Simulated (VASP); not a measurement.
Here is a VASP 6.6.1 calculation.

Contents of INCAR:

```
PREC = Accurate
ENCUT = 600
EDIFF = 1E-6
ISMEAR = 0
SIGMA = 0.01
LREAL = F
LASPH = T
NELM = 120
ALGO = Normal
ISIF = 2
LWAVE = F
LCHARG = F
GGA = PS
NBANDS = 24
GGA_COMPAT = F
```

Contents of KPOINTS:

```
Automatic mesh
0
Gamma
  2 2 2
```

The input POSCAR:

```
Sr2SO
1.0
    4.0208837633      0.0000000000      0.0000000000
    0.0000000000      4.0208837633      0.0000000000
    0.0000000000      0.0000000000      5.6918927016
O Sr S
1 2 1
Direct
    0.0000000000      0.0000000000      0.0000000000
    0.0000000000      0.0000000000      0.5000000000
    0.5000000000      0.5000000000      0.0000000000
    0.5000000000      0.5000000000      0.5000000000
```

Potentials or basis: VASP PAW PBE potentials, release 64 (O, Sr_sv, S).

The run is started by

```bash
$ cat potpaw_PBE.64/O/POTCAR potpaw_PBE.64/Sr_sv/POTCAR potpaw_PBE.64/S/POTCAR > POTCAR
$ mpirun -np 1 vasp_std > vasp.out
```

(1) Estimate the band gap on the k mesh.

(2) Predict the pressure.

Results:

(1) 2.03 eV.

(2) -0.3 GPa.

Caveat: the k points lie up to 0.78 Å⁻¹ apart; the PAW data sets were made with another functional, which shifts forces and pressure a little.

The PBEsol single point behind this (4 atoms in its input) took 18 s on one MPI rank of Intel Xeon (Emerald Rapids). The host was shared with other jobs.
